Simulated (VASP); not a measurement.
# GaPH2 in VASP: further runs, part 2 of 2

VASP 6.6.1.

**4. Single point, PBE+D3(BJ)**

This run uses another cell than the first one.

File INCAR:

```
PREC     = Accurate       # precision mode
ENCUT    = 400            # plane-wave cutoff, eV
EDIFF    = 1E-6           # SCF threshold, eV
ISMEAR   = 0              # smearing method
SIGMA    = 0.02           # smearing width, eV
LREAL    = F              # projectors in reciprocal space
LASPH    = T              # aspherical terms in the spheres
NELM     = 120            # most SCF steps
ALGO     = Normal         # electronic algorithm
ISIF     = 2              # what is computed and relaxed
LWAVE    = F              # write WAVECAR
LCHARG   = F              # write CHGCAR
LDIPOL   = T            
IDIPOL   = 3            
DIPOL    = 0.5 0.5 0.501
GGA      = PE             # functional
IVDW     = 12             # dispersion correction
NBANDS   = 18             # bands
GGA_COMPAT= F            
NELMDL   = -8
```

File KPOINTS:

```
regular mesh
0
Gamma
  9 9 1
```

File POSCAR:

```
GaPH2
1.0
    3.8780000000      0.0000000000      0.0000000000
   -1.9390000000      3.3584465159      0.0000000000
    0.0000000000      0.0000000000     32.0000000000
Ga P H
1 1 2
Direct
    0.3333333333      0.6666666667      0.5120813133
    0.6666666667      0.3333333333      0.4882631852
    0.3333333333      0.6666666667      0.5594608616
    0.6666666667      0.3333333333      0.4449921116
```

Potentials or basis: VASP PAW PBE potentials, release 64 (Ga_d, P, H).

Started as:

```
> cat potpaw_PBE.64/Ga_d/POTCAR potpaw_PBE.64/P/POTCAR potpaw_PBE.64/H/POTCAR > POTCAR
> mpirun -np 1 vasp_std > vasp.out
```

OUTCAR:

```text
PREC = Accurate
   ENCUT = 400
   EDIFF = 1E-6
   ISMEAR = 0
   LREAL = F
   LASPH = T
   NELM = 120
   ISIF = 2
   GGA = PE
   IVDW = 12
   NELMDL = -8
 IVDW          = 12

 ion  position               nearest neighbor table
   1  0.333  0.667  0.512-   3 1.52   2 2.37   2 2.37   2 2.37
   2  0.667  0.333  0.488-   4 1.38   1 2.37   1 2.37   1 2.37
   3  0.333  0.667  0.559-   1 1.52
   4  0.667  0.333  0.445-   2 1.38

  LATTYP: Found a hexagonal cell.
 ALAT       =     3.8780000000
 C/A-ratio  =     8.2516761217

  Lattice vectors:

 A1 = (   3.8780000000,   0.0000000000,   0.0000000000)
 A2 = (  -1.9390000000,   3.3584465159,   0.0000000000)
 A3 = (   0.0000000000,   0.0000000000,  32.0000000000)

Analysis of symmetry for initial positions (statically):
=====================================================================
 Subroutine PRICEL returns:
 Original cell was already a primitive cell.

 Routine SETGRP: Setting up the symmetry group for a
 hexagonal supercell.

 Subroutine GETGRP returns: Found  6 space group operations
[... 165 lines left out ...]
 fundamental gap:      2.4518672175
 Fermi energy:        -4.3193638176

 k-point     1 :       0.0000    0.0000    0.0000
  band No.  band energies     occupation
      1     -18.1312      2.00000
      2     -18.0969      2.00000
      3     -18.0969      2.00000
      4     -17.9507      2.00000
      5     -17.9507      2.00000
      6     -15.8042      2.00000
[... 229 lines left out ...]
      5     -17.9661      2.00000
      6     -14.2624      2.00000
[... 10 lines left out ...]
     17       4.3578      0.00000
     18       4.3950      0.00000

------------------------ aborting loop because EDIFF is reached ----------------------------------------

 vacuum level on the upper side and lower side of the slab       (xc-potential included)         0.766        -0.787

 Edisp (eV)   -0.36080

 E8    (eV) :    -0.1480

  FORCE on cell =-STRESS in cart. coord.  units (eV):
  Direction    XX          YY          ZZ          XY          YZ          ZX
  --------------------------------------------------------------------------------------
  -------------------------------------------------------------------------------------
  Total      -0.07545    -0.07545     2.01891     0.00000     0.00000     0.00000
  in kB      -0.29004    -0.29004     7.76125     0.00000     0.00000     0.00000
  external pressure =        2.39 kB  Pullay stress =        0.00 kB

 VOLUME and BASIS-vectors are now :
 -----------------------------------------------------------------------------
  energy-cutoff  :      400.00
  volume of cell :      416.77
      direct lattice vectors                 reciprocal lattice vectors
     3.878000000  0.000000000  0.000000000     0.257864879  0.148878357  0.000000000
    -1.939000000  3.358446516  0.000000000     0.000000000  0.297756714  0.000000000
     0.000000000  0.000000000 32.000000000     0.000000000  0.000000000  0.031250000

 POSITION                                       TOTAL-FORCE (eV/Angst)
 -----------------------------------------------------------------------------------
     -0.00000      2.23896     16.38660        -0.000000     -0.000000     -0.405537
      1.93900      1.11948     15.62442         0.000000      0.000000      0.602555
     -0.00000      2.23896     17.90275         0.000000     -0.000000      0.602970
      1.93900      1.11948     14.23975        -0.000000      0.000000     -0.799988
 -----------------------------------------------------------------------------------
    total drift:                               -0.000003      0.000001     -0.001082

  FREE ENERGIE OF THE ION-ELECTRON SYSTEM (eV)
  ---------------------------------------------------
  free  energy   TOTEN  =       -15.7704562101 eV

  energy  without entropy=      -15.7704562101  energy(sigma->0) =      -15.77045621

 vacuum level on the upper side and lower side of the slab         1.778         0.195
```

OSZICAR:

```text
N       E                     dE             d eps       ncg     rms          rms(c)
DAV:   1     0.794166011235E+02    0.79417E+02   -0.69345E+03   528   0.643E+02
DAV:   2    -0.795222617540E+01   -0.87369E+02   -0.85527E+02   522   0.159E+02
DAV:   3    -0.159539018581E+02   -0.80017E+01   -0.79703E+01   562   0.513E+01
[... 18 lines left out ...]
DAV:  22    -0.154096135152E+02   -0.38446E-04   -0.18018E-06   506   0.794E-03    0.191E-03
DAV:  23    -0.154096422346E+02   -0.28719E-04   -0.14711E-06   450   0.471E-03    0.823E-04
DAV:  24    -0.154096477545E+02   -0.55199E-05   -0.13669E-07   412   0.211E-03    0.681E-04
DAV:  25    -0.154096512476E+02   -0.34931E-05   -0.11438E-07   378   0.184E-03    0.139E-04
DAV:  26    -0.154096520404E+02   -0.79277E-06   -0.36429E-08   394   0.108E-03
   1 F= -.15770456E+02 E0= -.15770456E+02  d E =-.154712E-17
```

stdout:

```text
POSCAR found type information on POSCAR GaP H
 POSCAR found :  3 types and       4 ions
 scaLAPACK will be used
 LDA part: xc-table for (Slater+PW92), standard interpolation
 POSCAR, INCAR and KPOINTS ok, starting setup
 FFT: planning ... GRIDC
 FFT: planning ... GRID_SOFT
 FFT: planning ... GRID
 WAVECAR not read
 entering main loop
```

Wall time 2.6 min (1 thread of Intel Xeon 8481C, shared host); peak memory 0.45 GiB.

Results:

```
Free energy                : -15.7705 eV
Largest force              : 0.800 eV/Å
Band gap on the k mesh     : 2.45 eV
Dispersion energy per atom : -0.090 eV
```

Forces on the atoms (eV/Å):
```
Ga   0.000  0.000 -0.406
P    0.000  0.000  0.603
H    0.000  0.000  0.603
H    0.000  0.000 -0.800
```

Levels at points of the mesh, in eV from the valence-band top:
| k point | band 6 | band 7 | band 8 | band 9 | band 10 | band 11 | band 12 | band 13 | band 14 | band 15 |
| --- | --- | --- | --- | --- | --- | --- | --- | --- | --- | --- |
| (0.00, 0.00, 0.00) | -11.37 | -5.97 | -1.94 | 0.00 | 0.00 | 2.45 | 3.92 | 4.76 | 5.25 | 5.25 |

**5. The runs side by side**

| cell | gap on the mesh (eV) | largest force (eV/Å) |
| --- | --- | --- |
| a = 3.955, b = 3.955, c = 32.000 Å, angles 90.0, 90.0, 120.0°, 4 atoms, atomic positions A | 2.20 | 1.78 |
| a = 3.878, b = 3.878, c = 32.000 Å, angles 90.0, 90.0, 120.0°, 4 atoms, atomic positions B | 2.51 | 0.70 |
| a = 3.878, b = 3.878, c = 32.000 Å, angles 90.0, 90.0, 120.0°, 4 atoms, atomic positions C | 2.45 | 0.80 |

Alike in all rows: task single point; level PBE+D3(BJ); potentials or basis VASP PAW PBE potentials, release 64 (Ga_d, P, H); no spin polarisation; k mesh 9 × 9 × 1; cutoff (eV) 400; smearing gaussian 0.02 eV.

Absolute energies hang on the potentials; compare differences alone.
